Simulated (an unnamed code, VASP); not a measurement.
## Two plane-wave programs on CoO

File INCAR:

```
PREC = Accurate
ENCUT = 700
EDIFF = 1E-6
ISMEAR = -1
SIGMA = 0.05
LREAL = F
LASPH = T
NELM = 200
ALGO = Normal
ISIF = 2
LWAVE = F
LCHARG = T
ISPIN = 2
MAGMOM = 1.71 0
LORBIT = 11
LMAXMIX = 4
GGA = PE
LELF = T
LVHAR = T
NBANDS = 22
GGA_COMPAT = F
```

KPOINTS

```
Automatic mesh
0
Gamma
  11 11 10
```

POSCAR

```
CoO
1.0
    2.8562992300      0.0000000000      0.0000000000
   -1.4281496100      2.4736276900      0.0000000000
    0.0000000000      0.0000000000      2.7876065300
Co O
1 1
Direct
    0.0000000000      0.0000000000      0.0000000000
    0.6666666667      0.3333333333      0.5000000000
```

File input.yaml:

```yaml
crystal:
  lattice:
    - [2.85629923, 0.0, 0.0]
    - [-1.42814961, 2.47362769, 0.0]
    - [0.0, 0.0, 2.78760653]
  atoms:
    - { symbol: Co, position: [0.0, 0.0, 0.0], spin: 1.71 }
    - { symbol: O, position: [0.6666666667, 0.3333333333, 0.5] }
hamiltonian:
  xc: pbe
  pseudopotentials: { kind: paw }
magnetization:
  spin_polarized: true
kpoints:
  mp_grid: { grid: [11, 11, 10] }
scf:
  occupations: { method: fermi_dirac, width: 0.05 }
output:
  forces: true
  stress: true
  eigenvalues: true
```

Alike in both runs: task single point; functional PBE; k mesh 11 × 11 × 10; occupations fermi-dirac, width 0.05 eV; collinear spin.

```csv
,VASP,unnamed code
version,VASP 6.6.1,unnamed code
potentials or method,"VASP PAW PBE potentials, release 64 (Co_sv, O)",unnamed-code PAW
plane-wave cutoff (eV),700,420
valence electrons in the cell,23,23
```

VASP gave:

| Item | Value |
| --- | --- |
| gap on the k mesh at the Fermi level (eV) | none |
| pressure (GPa) | -9.1 |
| traceless stress, the component that is largest in VASP (GPa) | -3.02 |
| net moment per atom (μB) | 1.50 |
| size of the moment on the site where the two differ most (μB) | 0.39 |

Problem. Estimate the unnamed code's values.

Solution. gap on the k mesh at the Fermi level (eV): none; pressure (GPa): -7.8; traceless stress, the component that is largest in VASP (GPa): -2.91; net moment per atom (μB): 1.50; size of the moment on the site where the two differ most (μB): 0.41.

Site moments also hang on the region over which each program counts them. A gap of «none» marks a metal or a gap that the smearing closes. The functional is the same, so the differences come from potentials, cutoffs and numerics.

Run times:

- unnamed code: 5.7 s of wall time on 2 threads of an Arm Neoverse V2, started by `dft run input.yaml --threads 2 --pin off --max-ram 5632MiB --backend cpu --events-out ev --progress --plain --runs-dir out`.

Each run was timed once on a shared host, so it is rough. A run may also have computed things that aren't shown. The unnamed code was a development build. These times show the scale of the cost.
